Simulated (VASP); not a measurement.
CsCl, 2 atoms in the cell. It takes space group I4mm (No. 107, tetragonal). The conventional cell has a = 4.964 Å, b = 4.964 Å, c = 7.020 Å, α = 90.00°, β = 90.00°, γ = 90.00°. Cs (site symmetry 4mm) has 6 Cl at 3.36 to 3.66 Å within 4.4 Å. Within 4.4 Å of Cl (site symmetry 4mm) lie 6 Cs at 3.36 to 3.66 Å.  This cell differs from its parent crystal: one atom moved.

| Property | Result |
| --- | --- |
| Program | VASP 6.6.1 |
| Task | single point |
| Functional | PBE |
| Potentials or basis | VASP PAW PBE potentials, release 64 (Cs_sv, Cl) |
| Cutoff | 500 eV |
| k mesh | 6 × 6 × 6 |
| Occupations | gaussian, width 0.02 eV |
| Spin | no spin polarisation |
| Dipole correction | no |
| Further INCAR settings | ALGO = Normal; EDIFF = 1e-06; NBANDS = 15 |

Potentials or basis: VASP PAW PBE potentials, release 64 (Cs_sv, Cl).

Launch:

```bash
$ cat potpaw_PBE.64/Cs_sv/POTCAR potpaw_PBE.64/Cl/POTCAR > POTCAR
$ mpirun -np 1 vasp_std > vasp.out
```

Hardware: 1 thread of Intel Xeon 8259CL, with other jobs on the host.

**Question.** Estimate the wall time of this run.

**Answer.** Run time: 48 s on 1 thread of Intel Xeon 8259CL (shared host), peak memory 0.21 GiB. Counts: scf iterations 13, k points 30.
